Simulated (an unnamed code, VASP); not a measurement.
# Ga4Si: VASP beside the unnamed code

INCAR

```
SYSTEM = Ga4Si
ALGO     = Normal         ! electronic algorithm
EDIFF    = 1E-7           ! SCF threshold, eV
EDIFFG   = -0.04          ! ionic threshold
ENCUT    = 500            ! plane-wave cutoff, eV
GGA      = PE             ! functional
GGA_COMPAT= .FALSE.      
IBRION   = 2              ! ionic algorithm
ISIF     = 3              ! what is computed and relaxed
ISMEAR   = 0              ! smearing method
LASPH    = .TRUE.         ! aspherical terms in the spheres
LCHARG   = .FALSE.        ! write CHGCAR
LREAL    = .FALSE.        ! projectors in reciprocal space
LWAVE    = .FALSE.        ! write WAVECAR
NELM     = 120            ! most SCF steps
NELMIN   = 4            
NSW      = 90             ! ionic steps
PREC     = Accurate       ! precision mode
SIGMA    = 0.1            ! smearing width, eV
```

The input KPOINTS:

```
k-points
0
G
  6 6 2
  0 0 0
```

POSCAR

```
Ga4Si
1.0
    3.0632948300      0.0000000000      0.0000000000
   -1.5316474100      2.6528911400      0.0000000000
    0.0000000000      0.0000000000      9.8499674800
Ga Si
4 1
Direct
    0.3333333300      0.6666666700      0.8658552800
    0.3333333300      0.6666666700      0.3767953500
    0.6666666700      0.3333333300      0.1341447200
    0.6666666700      0.3333333300      0.6232046500
    0.0000000000      0.0000000000      0.0000000000
```

Input for the unnamed code:

```yaml
crystal:
  lattice:
    - [3.06329483, 0.0, 0.0]
    - [-1.53164741, 2.65289114, 0.0]
    - [0.0, 0.0, 9.84996748]
  atoms:
    - { symbol: Ga, position: [0.33333333, 0.66666667, 0.86585528] }
    - { symbol: Ga, position: [0.33333333, 0.66666667, 0.37679535] }
    - { symbol: Ga, position: [0.66666667, 0.33333333, 0.13414472] }
    - { symbol: Ga, position: [0.66666667, 0.33333333, 0.62320465] }
    - { symbol: Si, position: [0.0, 0.0, 0.0] }
basis:
  ecutwfc: 420
kpoints:
  mp_grid: { grid: [6, 6, 2] }
hamiltonian:
  xc: pbe
scf:
  occupations: { method: gaussian, width: 0.1 }
  lower_state_search: "off"
output:
  forces: true
  stress: true
  eigenvalues: true
relax:
  adjacent_minimum: "off"
  f_tol: 0.04
  max_steps: 70
  cell: { stress_tol: 0.4 }
```

Change from the starting cell: species swapped into the Co4H type (P-3m1, No. 164).

Alike in both runs: task relaxation of cell and atoms; functional PBE; k mesh 6 × 6 × 2; occupations gaussian, width 0.1 eV; no spin polarisation.

|  | VASP | unnamed code |
| --- | --- | --- |
| version | VASP 6.6.1 | unnamed code |
| potentials or method | VASP PAW PBE potentials, release 64 (Ga_d, Si) | scalar-relativistic, plane waves, PAW |
| plane-wave cutoff (eV) | 500 | 420 |
| valence electrons in the cell | 56 | 56 |

|  | VASP | unnamed code | unnamed code less VASP |
| --- | --- | --- | --- |
| gap on the k mesh at the Fermi level, each at its own relaxed structure (eV) | none | none | - |
| relaxed volume (Å³/atom) | 18.48 | 18.48 | -0.002 |
| relaxed length of the cell vector where the two differ most in proportion (Å) | 10.536 | 10.524 | -0.0115 |

A gap of «none» marks a metal or a gap that the smearing closes.

The k mesh is coarse, so the values compare programs but aren't converged. Noted on VASP's run: the volume moved by over 15 %.

Run times:

|  | VASP | unnamed code |
| --- | --- | --- |
| wall time | not given | 12 s |
| run on | 1 core | 1 thread |
| processor | Intel Xeon 8259CL | Intel Xeon Platinum 8581C (Emerald Rapids) |
| launch command | `mpirun -np 1 vasp_std > vasp.out` | `dft run input.yaml --threads 1 --pin off --max-ram 2560MiB --backend cpu --events-out ev --progress --plain --runs-dir out` |

Each time is that of a single run on a host shared with other jobs, which can slow it. The unnamed code's time covers its whole relaxation, of 8 steps. The unnamed code was a development build.
